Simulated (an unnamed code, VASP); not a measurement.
## BaHfO3 in VASP and in the unnamed code

```xyz
5
Lattice="4.0517 0.0000 0.0000 0.0000 4.0517 0.0000 0.0000 0.0000 4.2469" Properties=species:S:1:pos:R:3 pbc="T T T"
Ba    0.0000    0.0000    0.0000
Hf    2.0259    2.0259    2.1235
O     2.0259    2.0259    0.0000
O     2.0259    0.0000    2.1235
O     0.0000    2.0259    2.1235
```

Change from the starting cell: epitaxial_xy strain -3.0%.

Alike in both runs: task single point; functional HSE06; k mesh 4 × 4 × 4; no spin polarisation.

|  | VASP | unnamed code |
| --- | --- | --- |
| version | VASP 6.6.1 | unnamed code |
| potentials or method | VASP PAW PBE potentials, release 64 (Ba_sv, Hf_pv, O) | plane waves, PAW |
| plane-wave cutoff (eV) | 520 | 420 |
| occupations | gaussian, width 0.01 eV | fixed |
| valence electrons in the cell | 38 | 54 |

|  | VASP | unnamed code | unnamed code less VASP |
| --- | --- | --- | --- |
| gap on the k mesh at the Fermi level (eV) | 5.00 | 5.13 | +0.128 |
| pressure (GPa) | 7.5 | 8.7 | +1.24 |
| traceless stress, the component that is largest in VASP (GPa) | -8.80 | -8.93 | -0.137 |

VASP's potentials hold 38 valence electrons a cell and the unnamed code's 54, so a difference there can come from the potentials and not from the codes. The unnamed code's warnings: stress exchange threshold loose, stress scf threshold loose.

Neither program's run includes spin-orbit coupling.

Run times:

|  | VASP | unnamed code |
| --- | --- | --- |
| wall time | not given | 41 s |
| run on | 4 cores (one MPI rank each) | 2 threads |
| processor | virtual AMD Turin | AMD EPYC 7R13 (Zen 3) |
| GPUs | none | 1 NVIDIA H100 GPU |
| launch command | `mpirun -np 4 vasp_std > vasp.out` | not recorded |

Each time is that of a single run on a shared host, so it is rough. A run may also have computed things that aren't shown. The unnamed code was a development build.
